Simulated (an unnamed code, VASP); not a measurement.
**One calculation of BiTe3, two programs**

```xyz
8
Lattice="7.9723 0.0000 0.0000 -3.9862 6.9042 0.0000 0.0000 0.0000 6.2624" Properties=species:S:1:pos:R:3 pbc="T T T"
Bi    3.9862    2.3014    1.5656
Bi    0.0000    4.6028    4.6968
Te    2.0951    1.2096    4.6968
Te    5.8772    1.2096    4.6968
Te    3.9862    4.4850    4.6968
Te    1.8911    5.6946    1.5656
Te   -1.8911    5.6946    1.5656
Te    0.0000    2.4192    1.5656
```

Change from the starting cell: species swapped into the Na3Hg type (P6_3/mmc, No. 194).

Alike in both runs: task relaxation of cell and atoms; functional PBE; k mesh 3 × 3 × 4; occupations gaussian, width 0.1 eV; no spin polarisation.

|  | VASP | unnamed code |
| --- | --- | --- |
| version | VASP 6.6.1 | unnamed code |
| potentials or method | VASP PAW PBE potentials, release 64 (Bi_d, Te), cutoff 600 eV | scalar-relativistic, plane waves, PAW |
| valence electrons in the cell | 66 | 126 |

```csv
,VASP,unnamed code,unnamed code less VASP
"gap on the k mesh at the Fermi level, each at its own relaxed structure (eV)",none,none,-
relaxed volume (Å³/atom),33.74,33.84,+0.100
relaxed cell length with the largest relative difference (Å),4.258,4.264,+0.0068
```

A gap of «none» marks a metal or a gap that the smearing closes. VASP's potentials hold 66 valence electrons a cell and the unnamed code's 126, so a difference there can come from the potentials and not from the codes.

Spin-orbit coupling is off throughout. Noted on VASP's run: the volume moved by over 15 %.

How long it took:

|  | VASP | unnamed code |
| --- | --- | --- |
| wall time | not given | 9.5 min |
| run on | 1 core | 1 thread |
| processor | Intel Xeon 6975P-C (Granite Rapids) | Intel Xeon at 2.5 GHz (Skylake/Cascade Lake) |
| launch command | `mpirun -np 1 vasp_std > vasp.out` | `dft run input.yaml --threads 1 --pin off --max-ram 2560MiB --backend cpu --events-out ev --progress --plain --runs-dir out` |

Each time is that of a single run on a shared host, so it is rough. The unnamed code's time covers its whole relaxation, of 16 steps. The unnamed code was a development build.
